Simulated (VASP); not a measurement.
A run of VASP 6.6.1 is set up as follows.

File INCAR:

```
SYSTEM = Na2Ag
PREC     = Accurate       ! precision mode
ENCUT    = 520            ! plane-wave cutoff, eV
EDIFF    = 1E-6           ! SCF threshold, eV
ISMEAR   = 0              ! smearing method
SIGMA    = 0.1            ! smearing width, eV
LREAL    = .False.        ! projectors in reciprocal space
LASPH    = .True.         ! aspherical terms in the spheres
NELM     = 80             ! most SCF steps
ALGO     = Fast           ! electronic algorithm
ISIF     = 2              ! what is computed and relaxed
LWAVE    = .False.        ! write WAVECAR
LCHARG   = .False.        ! write CHGCAR
GGA      = PE             ! functional
NBANDS   = 20             ! bands
```

The input KPOINTS:

```
Automatic mesh
0
Gamma
  6 6 6
  0 0 0
```

The input POSCAR:

```
Na2Ag
1.0
    4.8201845982      0.0000000000      0.0000000000
   -2.4100922991      4.1744023130      0.0000000000
    0.0000000000      0.0000000000      3.0641458005
Na Ag
2 1
Direct
    0.3333333333      0.6666666667      0.5000000000
    0.6666666667      0.3333333333      0.5000000000
    0.0000000000      0.0000000000      0.0000000000
```

Potentials or basis: VASP PAW PBE potentials, release 64 (Na_pv, Ag).

Run with:

```bash
$ cat potpaw_PBE.64/Na_pv/POTCAR potpaw_PBE.64/Ag/POTCAR > POTCAR
$ mpirun -np 1 vasp_std > vasp.out
```

**Question.** Estimate the band gap on the k mesh.

**Answer.** Zero (an odd number of electrons rules out a gap without spin polarisation).

**Question.** Predict the pressure.

**Answer.** 4.9 GPa.

Stress tensor (GPa, compression positive):
```
5.57 0.00 0.00
0.00 5.57 0.00
0.00 0.00 3.60
```

Caveat: the cell stands under pressure.

Timing: the PBE single point behind this (3 atoms in its input) took 11 s on one MPI rank of Intel Xeon 6975P-C (Granite Rapids). The host was shared, so the time is rough.
